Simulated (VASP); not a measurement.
# Mn (I-43m) in VASP: further runs, part 2 of 2

VASP 6.6.1. The steps go on from the part before.

### Step 3. Single point, RPBE, collinear spin, ferrimagnetic start

Contents of INCAR:

```
SYSTEM = Mn
ALGO     = Normal         ! electronic algorithm
EDIFF    = 1E-7           ! SCF threshold, eV
ENCUT    = 520            ! plane-wave cutoff, eV
GGA      = RP             ! functional
ISIF     = 2              ! what is computed and relaxed
ISMEAR   = -1             ! smearing method
ISPIN    = 2              ! spin polarisation
LASPH    = .TRUE.         ! aspherical terms in the spheres
LCHARG   = .TRUE.         ! write CHGCAR
LELF     = .TRUE.         ! ELF
LMAXMIX  = 4              ! l up to which the mixer works
LORBIT   = 11             ! projections on sites
LREAL    = Auto         
LUSENCCL = .FALSE.      
LVHAR    = .TRUE.       
LWAVE    = .FALSE.        ! write WAVECAR
MAGMOM   = 2.871 -0.883 -0.883 0.477 0.477 0.477 2.871 -0.883 -0.883 0.477 0.477 0.477 2.871 -0.883 -0.883 0.477 0.477 0.477 3.184 2.871 -0.883 -0.883 -0.883 -0.883 -0.883 -0.883 0.477 0.477 0.477 ! initial moments
NBANDS   = 212            ! bands
NELM     = 150            ! most SCF steps
PREC     = Accurate       ! precision mode
SIGMA    = 0.05           ! smearing width, eV
```

Contents of KPOINTS:

```
k-points
0
G
  4 4 4
  0 0 0
```

Contents of POSCAR:

```
Mn
1.0
   -4.3690096262      4.3690096262      4.3690096262
    4.3690096262     -4.3690096262      4.3690096262
    4.3690096262      4.3690096262     -4.3690096262
Mn
29
Direct
    0.3689171420      1.0000000000      1.0000000000
    0.6118534334      0.3231637992      1.0000000000
    0.6118534334      1.0000000000      0.3231637992
    0.8043478798      0.6269961681      1.0000000000
    0.8043478798      1.0000000000      0.6269961681
    0.8226482883      0.1956521202      0.1956521202
    1.0000000000      0.3689171420      0.0000000000
    0.3231637992      0.6118534334      0.0000000000
    1.0000000000      0.6118534334      0.3231637992
    0.6269961681      0.8043478798      0.0000000000
    1.0000000000      0.8043478798      0.6269961681
    0.1956521202      0.8226482883      0.1956521202
    1.0000000000      0.0000000000      0.3689171420
    1.0000000000      0.3231637992      0.6118534334
    0.3231637992      0.0000000000      0.6118534334
    1.0000000000      0.6269961681      0.8043478798
    0.6269961681      1.0000000000      0.8043478798
    0.1956521202      0.1956521202      0.8226482883
    1.0000000000      1.0000000000      1.0000000000
    0.6310828580      0.6310828580      0.6310828580
    0.3881465666      0.3881465666      0.7113103658
    0.7113103658      0.3881465666      0.3881465666
    0.3881465666      0.7113103658      0.3881465666
    0.6768362008      0.6768362008      0.2886896342
    0.2886896342      0.6768362008      0.6768362008
    0.6768362008      0.2886896342      0.6768362008
    0.3730038319      0.3730038319      0.1773517117
    0.1773517117      0.3730038319      0.3730038319
    0.3730038319      0.1773517117      0.3730038319
```

Potentials or basis: VASP PAW PBE potentials, release 64 (Mn_pv).

On the command line:

```
$ cat potpaw_PBE.64/Mn_pv/POTCAR > POTCAR
$ mpirun -np 1 vasp_std > vasp.out
```

OUTCAR:

```text
SYSTEM = Mn
   EDIFF = 1E-7
   ENCUT = 520
   GGA = RP
   ISIF = 2
   ISMEAR = -1
   ISPIN = 2
   LASPH = .TRUE.
   LORBIT = 11
   LREAL = Auto
   NELM = 150
   PREC = Accurate

 ion  position               nearest neighbor table
   1  0.369  0.000  0.000-   2 2.52   3 2.52  25 2.52  11 2.68  29 2.68  18 2.68  12 2.68  27 2.68
                            16 2.68  19 2.79  17 2.82  10 2.82   6 2.82  15 2.84   8 2.84  22 2.84
   2  0.612  0.323  0.000-   4 2.27   6 2.46  17 2.46   1 2.52  21 2.59  24 2.59  15 2.60  22 2.60
                             9 2.60  26 2.60  18 2.64  27 2.64   7 2.84
   3  0.612  0.000  0.323-   5 2.27   6 2.46  10 2.46   1 2.52  23 2.59  26 2.59  22 2.60   8 2.60
[... 3575 lines left out ...]
     -0.77485      6.25356      0.77485         0.036903      0.471753     -0.036903
     -1.88455      3.59416      3.59416        -0.471753      0.036903      0.036903
[... 21 lines left out ...]
      2.48446      0.77485      0.77485        -0.471753     -0.036903     -0.036903
      0.77485      2.48446      0.77485        -0.036903     -0.471753     -0.036903
 -----------------------------------------------------------------------------------
    total drift:                                0.000010      0.000010      0.000012

  FREE ENERGIE OF THE ION-ELECTRON SYSTEM (eV)
  ---------------------------------------------------
  free  energy   TOTEN  =      -244.4004807022 eV

  energy  without entropy=     -244.0816075822  energy(sigma->0) =     -244.24104414

 total charge

# of ion       s       p       d       tot
------------------------------------------
    1        0.348   6.310   5.012  11.670
    2        0.400   6.373   5.093  11.866
    3        0.400   6.373   5.093  11.866
    4        0.427   6.400   5.148  11.976
    5        0.427   6.400   5.148  11.976
    6        0.427   6.400   5.148  11.976
[... 21 lines left out ...]
   28        0.427   6.400   5.148  11.976
   29        0.427   6.400   5.148  11.976
--------------------------------------------------
tot         11.656 184.806 147.915 344.378

 magnetization (x)

# of ion       s       p       d       tot
------------------------------------------
    1        0.000  -0.000   0.000   0.000
    2        0.000  -0.000   0.000   0.000
    3        0.000  -0.000   0.000   0.000
    4       -0.000  -0.000  -0.000  -0.000
    5       -0.000  -0.000  -0.000  -0.000
    6       -0.000  -0.000  -0.000  -0.000
[... 21 lines left out ...]
   28       -0.000  -0.000  -0.000  -0.000
   29       -0.000  -0.000  -0.000  -0.000
--------------------------------------------------
tot         -0.000  -0.000   0.001   0.001
```

OSZICAR:

```text
N       E                     dE             d eps       ncg     rms          rms(c)
DAV:   1     0.586640494502E+04    0.58664E+04   -0.20686E+05  6896   0.250E+03
DAV:   2     0.352673290061E+03   -0.55137E+04   -0.54450E+04  6784   0.775E+02
DAV:   3    -0.232656812599E+03   -0.58533E+03   -0.55635E+03  9104   0.241E+02
[... 31 lines left out ...]
DAV:  35    -0.244400461016E+03   -0.53105E-06   -0.12829E-03  9376   0.145E-01    0.483E-02
DAV:  36    -0.244400479434E+03   -0.18418E-04   -0.73933E-05  8672   0.367E-02    0.783E-03
DAV:  37    -0.244400479525E+03   -0.90666E-07   -0.91916E-06  9080   0.138E-02    0.981E-03
DAV:  38    -0.244400480166E+03   -0.64134E-06   -0.13807E-05  8936   0.144E-02    0.346E-03
DAV:  39    -0.244400480649E+03   -0.48280E-06   -0.75230E-07  7216   0.381E-03    0.909E-04
DAV:  40    -0.244400480702E+03   -0.53573E-07   -0.53280E-08  4096   0.105E-03
   1 F= -.24440048E+03 E0= -.24424104E+03  d E =-.318873E+00  mag=     0.0007
```

Wall time 23 min (1 × NVIDIA H100 80GB with 1 thread of AMD EPYC 7R13 (Zen 3), shared host); peak memory 1.9 GiB.

What came out:

```
Free energy                                           : -244.4005 eV
Pressure                                              : -9.4 GPa
Largest force                                         : 0.475 eV/Å
Net moment                                            : 0.00 μB per cell
Valence electrons inside the program's atomic spheres : Mn 11.67, 11.87, 11.98, 11.60 (each value once)
```

Forces on the atoms (eV/Å):
```
Mn   0.260 -0.260 -0.260
Mn  -0.058  0.058 -0.331
Mn  -0.058 -0.331  0.058
Mn   0.037 -0.037  0.472
Mn   0.037  0.472 -0.037
Mn  -0.472  0.037  0.037
Mn  -0.260  0.260 -0.260
Mn   0.058 -0.058 -0.331
Mn  -0.331 -0.058  0.058
Mn  -0.037  0.037  0.472
Mn   0.472  0.037 -0.037
Mn   0.037 -0.472  0.037
Mn  -0.260 -0.260  0.260
Mn  -0.331  0.058 -0.058
Mn   0.058 -0.331 -0.058
Mn   0.472 -0.037  0.037
Mn  -0.037  0.472  0.037
Mn   0.037  0.037 -0.472
Mn   0.000  0.000  0.000
Mn   0.260  0.260  0.260
Mn  -0.058 -0.058  0.331
Mn   0.331 -0.058 -0.058
Mn  -0.058  0.331 -0.058
Mn   0.058  0.058  0.331
Mn   0.331  0.058  0.058
Mn   0.058  0.331  0.058
Mn  -0.037 -0.037 -0.472
Mn  -0.472 -0.037 -0.037
Mn  -0.037 -0.472 -0.037
```

Levels at points of the mesh, in eV from the Fermi level:
Spin up:
```csv
k point,band 186,band 187,band 188,band 189,band 190,band 191,band 192,band 193
"(0.00, 0.00, 0.00)",-0.20,-0.20,-0.12,-0.12,-0.12,0.02,0.02,0.19
"(0.50, 0.00, 0.00)",-0.14,-0.13,-0.10,-0.01,0.17,0.17,0.20,0.25
"(0.50, 0.50, 0.50)",-0.05,-0.05,-0.05,0.01,0.01,0.01,0.24,0.24
```
Spin down:
```
           k point  band 185  band 186  band 187  band 188  band 189  band 190  band 191  band 192  band 193  band 194
(0.00, 0.00, 0.00)     -0.20     -0.20     -0.20     -0.12     -0.12     -0.12      0.02      0.02      0.19      0.19
(0.50, 0.00, 0.00)     -0.18     -0.14     -0.13     -0.10     -0.01      0.17      0.17      0.20      0.25      0.25
(0.50, 0.50, 0.50)     -0.22     -0.05     -0.05     -0.05      0.01      0.01      0.01      0.24      0.24      0.35
```

Caveat: the cell stands under tension; the moments typed at the start vanished in this run; the PAW data sets were made with another functional, which shifts forces and pressure a little.
